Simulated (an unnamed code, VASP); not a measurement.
# BaTiO3: VASP beside the unnamed code

```
Ba Ti O
1.0
     3.94574    0.00000    0.00000
     0.00000    3.94574    0.00000
     0.00000    0.00000    3.96370
Ba Ti O
1 1 3
Direct
  0.00000 0.00000 0.00000
  0.50000 0.50000 0.50000
  0.50000 0.50000 0.00000
  0.50000 0.00000 0.50000
  0.00000 0.50000 0.50000
```

Change from the starting cell: volume scaled by 0.96, PAW files.

Alike in both runs: task electric field gradients; functional PBEsol; k mesh 7 × 7 × 7; occupations fermi-dirac, width 0.03 eV; no spin polarisation.

```csv
,VASP,unnamed code
version,VASP 6.6.1,unnamed code
potentials or method,"VASP PAW PBE potentials, release 64 (Ba_sv, Ti_sv, O_h)","PAW with the unnamed code's default frozen-core files, scalar-relativistic"
plane-wave cutoff (eV),1000,420
valence electrons in the cell,40,40
```

|  | VASP | unnamed code | unnamed code less VASP |
| --- | --- | --- | --- |
| gap on the k mesh at the Fermi level (eV) | 1.84 | 1.90 | +0.062 |
| size of Vzz on the site where it differs most (V/Å²) | 18.8 | 19.7 | +0.88 |

VASP's potentials were made for PBE, not for PBEsol.

Neither program's run includes spin-orbit coupling.

Run times:

|  | VASP | unnamed code |
| --- | --- | --- |
| wall time | not given | 3.7 s |
| run on | 1 core | 2 threads |
| processor | AMD EPYC 7R13 (Zen 3) | Arm Neoverse V2 |
| launch command | `mpirun -np 1 vasp_std > vasp.out` | `dft run input.yaml --threads 2 --pin off --max-ram 8192MiB --backend cpu --events-out ev --progress --plain --runs-dir out` |

Each time is that of a single run on a host shared with other jobs, which can slow it. A run may also have computed things that aren't shown. The unnamed code was a development build. These times show the scale of the cost.
